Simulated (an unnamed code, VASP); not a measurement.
## Cd3SeS2 in VASP and in the unnamed code

```
Cd Se S
1.0
     6.38753   -3.68655    0.00000
     6.38753    3.68655    0.00000
     0.00000    0.00000    6.93429
Cd Se S
6 2 4
Direct
  0.48985 0.16650 0.12963
  0.51015 0.83350 0.62963
  0.82289 0.17711 0.61387
  0.17711 0.82289 0.11387
  0.83350 0.51015 0.12963
  0.16650 0.48985 0.62963
  0.83009 0.16991 0.00025
  0.16991 0.83009 0.50025
  0.49650 0.16673 0.50081
  0.50350 0.83327 0.00081
  0.83327 0.50350 0.50081
  0.16673 0.49650 0.00081
```

Alike in both runs: functional PBE; k mesh 6 × 6 × 4; occupations gaussian, width 0.02 eV; no spin polarisation.

The unnamed code relaxed the structure, and its values are those at the end. VASP's run is a single point on that final structure, the one shown.

|  | VASP | unnamed code |
| --- | --- | --- |
| version | VASP 6.6.1 | unnamed code |
| potentials or method | VASP PAW PBE potentials, release 64 (Cd, Se, S) | scalar-relativistic, plane waves, PAW |
| plane-wave cutoff (eV) | 520 | 420 |
| valence electrons in the cell | 108 | 176 |

The unnamed code gave:

* gap on the k mesh at the Fermi level (eV): 0.91
* least direct gap on the mesh (eV): 0.91
* pressure (GPa): 0.0
* rms of the force components (eV/Å): 0.003

Q: Estimate VASP's values.

A: gap on the k mesh at the Fermi level (eV): 0.91; least direct gap on the mesh (eV): 0.91; pressure (GPa): 0.3; rms of the force components (eV/Å): 0.003.

With one functional, cell and mesh, what is left measures potentials, basis and numerics. VASP's potentials hold 108 valence electrons a cell and the unnamed code's 176, so a difference there can come from the potentials and not from the codes.

Time and hardware:

|  | VASP | unnamed code |
| --- | --- | --- |
| wall time | not given | 8.1 min |
| run on | 1 core | 1 thread |
| processor | Intel Xeon 6975P-C (Granite Rapids) | Arm Neoverse V2 |
| launch command | `mpirun -np 1 vasp_std > vasp.out` | `dft run input.yaml --threads 1 --pin off --max-ram 2560MiB --backend cpu --events-out ev --progress --plain --runs-dir out` |

Each run was timed once on a host shared with other jobs, which can slow it. The unnamed code's time covers its whole relaxation, of 4 steps. The unnamed code was a development build.
